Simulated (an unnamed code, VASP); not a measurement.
**One calculation of Na, two programs**

```
Na
1.0
    -1.86357    1.86357    2.48150
     1.86357   -1.86357    2.48150
     1.86357    1.86357   -2.48150
Na
1
Direct
  0.00000 0.00000 0.00000
```

Alike in both runs: task single point; functional PBEsol; k mesh 16 × 16 × 16; occupations gaussian, width 0.15 eV; no spin polarisation.

|  | VASP | unnamed code |
| --- | --- | --- |
| version | VASP 6.6.1 | unnamed code |
| potentials or method | VASP PAW PBE potentials, release 64 (Na_pv) | scalar-relativistic, plane waves, PAW |
| plane-wave cutoff (eV) | 520 | 520 |
| valence electrons in the cell | 7 | 9 |

```tsv
	VASP	unnamed code	unnamed code less VASP
gap on the k mesh at the Fermi level (eV)	none	none	-
pressure (GPa)	0.6	0.5	-0.10
```

VASP's potentials were made for PBE, not for PBEsol. A gap of «none» marks a metal or a gap that the smearing closes. VASP's potentials hold 7 valence electrons a cell and the unnamed code's 9, so a difference there can come from the potentials and not from the codes.

How long it took:

|  | VASP | unnamed code |
| --- | --- | --- |
| wall time | not given | 6.8 s |
| run on | 1 core | 1 thread |
| processor | AMD EPYC 7R43 (Zen 3) | Arm Neoverse V1 |
| launch command | `mpirun -np 1 vasp_std > vasp.out` | `dft run input.yaml --threads 1 --pin off --max-ram 2048MiB --backend cpu --events-out ev --progress --plain --runs-dir out` |

Each run was timed once on a host shared with other jobs, which can slow it. A run may also have computed things that aren't shown. The unnamed code was a development build. These times show the scale of the cost.
